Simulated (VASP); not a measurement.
# Ge4MoW: single point with PBE

The system is Ge4MoW.

```
Ge Mo W
1.0
     0.00000   -3.33976    0.00000
    -6.67951    0.00000    0.00000
     0.00000    0.00000   -8.28816
Ge Mo W
8 2 2
Direct
  0.00000 0.00000 0.33726
  0.00000 0.50000 0.33726
  0.50000 0.75000 0.83855
  0.50000 0.25000 0.83855
  0.00000 0.00000 0.66274
  0.00000 0.50000 0.66274
  0.50000 0.75000 0.16145
  0.50000 0.25000 0.16145
  0.00000 0.00000 0.00000
  0.00000 0.50000 0.00000
  0.50000 0.75000 0.50000
  0.50000 0.25000 0.50000
```

* Program: VASP 6.6.1
* Task: single point
* Functional: PBE
* Potentials or basis: VASP PAW PBE potentials, release 64 (Ge_d, Mo_sv, W_sv)
* Cutoff: 520 eV
* k mesh: 6 × 4 × 4
* Occupations: gaussian, width 0.2 eV
* Spin: no spin polarisation
* Dipole correction: no
* Further INCAR settings: ALGO = Normal; EDIFF = 1e-06; NBANDS = 96

```json
{"Pressure": "0.3 GPa", "Largest force": "0.015 eV/Å", "Band gap on the k mesh": "zero (bands 84 and 85 overlap by 0.65 eV)"}
```

Forces in eV/Å, atoms in the order of the input:
```
Ge   0.000  0.000  0.015
Ge   0.000  0.000  0.015
Ge   0.000  0.000  0.012
Ge   0.000  0.000  0.012
Ge   0.000  0.000 -0.015
Ge   0.000  0.000 -0.015
Ge   0.000  0.000 -0.012
Ge   0.000  0.000 -0.012
Mo   0.000  0.000  0.000
Mo   0.000  0.000  0.000
W    0.000  0.000  0.000
W    0.000  0.000  0.000
```

Stress tensor (GPa, compression positive):
```
0.29 0.00 0.00
0.00 0.18 0.00
0.00 0.00 0.45
```

Levels at points of the mesh, in eV from the Fermi level:
```csv
k point,band 81,band 82,band 83,band 84,band 85,band 86,band 87,band 88
"(0.00, 0.00, 0.00)",-0.47,-0.47,-0.30,-0.12,0.38,0.74,1.62,2.15
"(0.50, 0.00, 0.00)",-1.27,-1.26,-0.30,-0.12,1.62,1.80,2.01,2.15
"(0.00, 0.50, 0.00)",-1.15,-1.15,-0.16,-0.16,0.31,0.31,1.24,1.24
"(0.50, 0.50, 0.00)",-2.04,-2.04,-2.04,-2.04,1.57,1.57,1.70,1.70
"(0.00, 0.00, 0.50)",-0.15,0.05,0.38,0.42,0.67,0.74,1.46,1.46
"(0.50, 0.00, 0.50)",-1.90,-1.90,-0.42,-0.31,-0.15,0.05,1.76,1.80
"(0.00, 0.50, 0.50)",-0.62,-0.62,-0.60,-0.60,0.73,0.73,0.82,0.82
"(0.50, 0.50, 0.50)",-1.57,-1.57,-1.56,-1.56,-0.05,-0.05,0.09,0.09
```

Run time: 16 min on 1 thread of AMD EPYC (Zen 4) (shared host), peak memory 0.58 GiB.

Caveat: spin-orbit coupling is left out, which moves the levels of the heavy elements.
